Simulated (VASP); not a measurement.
# Ac2O (P-3m1) in VASP: notebook, part 2 of 2

VASP 6.6.1.

## 3. Relaxation of shape and atoms at fixed volume, PBEsol

INCAR

```
SYSTEM = Ac2O
ALGO = Normal
EDIFF = 1E-7
EDIFFG = -0.01
ENCUT = 600
GGA = PS
IBRION = 2
ISIF = 4
ISMEAR = 0
LASPH = .True.
LCHARG = .False.
LREAL = .False.
LWAVE = .False.
NELM = 100
NSW = 60
PREC = Accurate
SIGMA = 0.05
```

KPOINTS

```
k-points
0
Gamma
  10 10 6
  0 0 0
```

POSCAR

```
Ac2O
1.0
    3.9115126449      0.0000000000      0.0000000000
   -1.9557563225      3.3874693177      0.0000000000
    0.0000000000      0.0000000000      6.4167265002
Ac O
2 1
Direct
    0.3333333333      0.6666666667      0.2244474011
    0.6666666667      0.3333333333      0.7755525989
    0.0000000000      0.0000000000      0.0000000000
```

Potentials or basis: VASP PAW PBE potentials, release 64 (Ac, O).

Run with:

```
$ cat potpaw_PBE.64/Ac/POTCAR potpaw_PBE.64/O/POTCAR > POTCAR
$ mpirun -np 1 vasp_std > vasp.out
```

OUTCAR:

```text
SYSTEM = Ac2O
   EDIFF = 1E-7
   EDIFFG = -0.01
   ENCUT = 600
   GGA = PS
   IBRION = 2
   ISIF = 4
   ISMEAR = 0
   LASPH = .True.
   LREAL = .False.
   NELM = 100
   NSW = 60
   PREC = Accurate

 ion  position               nearest neighbor table
   1  0.333  0.667  0.224-   3 2.68   3 2.68   3 2.68   2 3.66   2 3.66   2 3.66
   2  0.667  0.333  0.776-   3 2.68   3 2.68   3 2.68   1 3.66   1 3.66   1 3.66
   3  0.000  0.000  0.000-   1 2.68   2 2.68   2 2.68   1 2.68   2 2.68   1 2.68

  LATTYP: Found a hexagonal cell.
 ALAT       =     3.9115126449
 C/A-ratio  =     1.6404718795

  Lattice vectors:

 A1 = (   3.9115126449,   0.0000000000,   0.0000000000)
 A2 = (  -1.9557563225,   3.3874693177,   0.0000000000)
 A3 = (   0.0000000000,   0.0000000000,   6.4167265002)

Analysis of symmetry for initial positions (statically):
=====================================================================
 Subroutine PRICEL returns:
 Original cell was already a primitive cell.

 Routine SETGRP: Setting up the symmetry group for a
 hexagonal supercell.

 Subroutine GETGRP returns: Found 12 space group operations
 (whereof 12 operations were pure point group operations)
 out of a pool of 24 trial point group operations.
[... 174 lines left out ...]
  -------------------------------------------------------------------------------------
  Total       -0.2189653     -0.2189653      0.0031464      0.0000000      0.0000000      0.0000000
  in kB       -4.1262194     -4.1262194      0.0592906      0.0000000      0.0000000      0.0000000
  external PRESSURE =      -2.7310494 kB  Pullay stress =       0.0000000 kB
[... 61 lines left out ...]
--------------------------------------- Ionic step        3  -------------------------------------------

 number of electron      27.9999999 magnetization

 Free energy of the ion-electron system (eV)
  ---------------------------------------------------
  ext. energy  EPLUGINS =         0.00000000
  ---------------------------------------------------
  free energy    TOTEN  =       -19.04388866 eV

  energy without entropy =      -19.03909613  energy(sigma->0) =      -19.04149239

 E-fermi :   7.0256     XC(G=0): -10.2115

 val. band max:        7.0125780059   @ k =   0.2000   0.2000   0.3333
 cond. band min:       7.0370004789   @ k =   0.3000   0.3000   0.0000
 fundamental gap:      0.0244224729
 Fermi energy:         7.0256095352

 k-point     1 :       0.0000    0.0000    0.0000
  band No.  band energies     occupation
      1     -28.3359      2.00000
      2     -28.1664      2.00000
      3     -12.2143      2.00000
      4      -8.0660      2.00000
      5      -7.5859      2.00000
      6      -7.5859      2.00000
[... 481 lines left out ...]
      5      -8.1684      2.00000
      6      -8.0696      2.00000
[... 10 lines left out ...]
     17       9.8383      0.00000
     18      10.0864      0.00000

 [... further k-points ...]

------------------------ aborting loop because EDIFF is reached ----------------------------------------

  FORCE on cell =-STRESS in cart. coord.  units (eV):
  Direction    XX          YY          ZZ          XY          YZ          ZX
  --------------------------------------------------------------------------------------
  -------------------------------------------------------------------------------------
  Total       -0.1783154     -0.1783154     -0.1627905      0.0000000      0.0000000     -0.0000000
  in kB       -3.3602055     -3.3602055     -3.0676510      0.0000000      0.0000000     -0.0000000
  external PRESSURE =      -3.2626873 kB  Pullay stress =       0.0000000 kB
[... 18 lines left out ...]
  FREE ENERGIE OF THE ION-ELECTRON SYSTEM (eV)
  ---------------------------------------------------
  free  energy   TOTEN  =       -19.0438886604 eV

  energy  without entropy=      -19.0390961276  energy(sigma->0) =      -19.04149239

 reached required accuracy - stopping structural energy minimisation
```

OSZICAR:

```text
N       E                     dE             d eps       ncg     rms          rms(c)
DAV:   1     0.333431045217E+03    0.33343E+03   -0.12071E+04  2592   0.159E+03
DAV:   2     0.236068019665E+02   -0.30982E+03   -0.30570E+03  3640   0.411E+02
DAV:   3    -0.183082726057E+02   -0.41915E+02   -0.41230E+02  4204   0.148E+02
DAV:   4    -0.212081003401E+02   -0.28998E+01   -0.28385E+01  4536   0.334E+01
[... 24 lines left out ...]
DAV:   2    -0.190440062668E+02    0.36153E-03   -0.14252E-03  3484   0.277E-01    0.613E-02
DAV:   3    -0.190438936738E+02    0.11259E-03   -0.31683E-04  4158   0.138E-01    0.246E-02
DAV:   4    -0.190438886216E+02    0.50522E-05   -0.34807E-05  4276   0.430E-02    0.119E-02
DAV:   5    -0.190438886444E+02   -0.22744E-07   -0.24439E-06  3036   0.104E-02    0.542E-03
DAV:   6    -0.190438886604E+02   -0.16004E-07   -0.32435E-07  2862   0.531E-03
   3 F= -.19043889E+02 E0= -.19041492E+02  d E =-.527179E-03
```

CONTCAR:

```text
Ac2O
   1.00000000000000
     3.9036964902270817    0.0000000000003419    0.0000000000000000
    -1.9518482451631449    3.3807003291932762   -0.0000000000000000
     0.0000000000000000    0.0000000000000000    6.4424479349252843
  Ac              O
     2     1
Direct
     0.3333333332999970    0.6666666667000030    0.2248679881859952
     0.6666666667000030    0.3333333332999970    0.7751320118140048
     0.0000000000000000    0.0000000000000000    0.0000000000000000

  0.00000000E+00  0.00000000E+00  0.00000000E+00
  0.00000000E+00  0.00000000E+00  0.00000000E+00
  0.00000000E+00  0.00000000E+00  0.00000000E+00
```

Wall time 5.5 min (1 thread of Intel Xeon 6975P-C (Granite Rapids), shared host); peak memory 0.34 GiB.

Results:

| Quantity | Value |
| --- | --- |
| Free energy | -19.0439 eV |
| Energy gained by relaxing | 0.2 meV/atom |
| Ionic steps | 3 |
| Pressure after relaxing | -0.3 GPa |
| Band gap on the k mesh | zero (bands 14 and 15 overlap by 0.88 eV) |

The path:
```csv
step,energy change (eV),largest force (eV/Å),pressure (GPa),volume (Å³)
1,0.0000,0.0333,-0.27,85.02
2,-0.0004,0.0124,-0.30,85.02
3,-0.0005,0.0019,-0.33,85.02
```

Final structure:
```
Ac O
1.0
     3.90370    0.00000    0.00000
    -1.95185    3.38070    0.00000
     0.00000    0.00000    6.44245
Ac O
2 1
Direct
  0.33333 0.66667 0.22487
  0.66667 0.33333 0.77513
  0.00000 0.00000 0.00000
```

Caveat: the PAW data sets were made with another functional, which shifts forces and pressure a little; spin-orbit coupling is left out, which moves the levels of the heavy elements.

The gap in the log of VASP goes by the Fermi energy; the results here count the filled bands.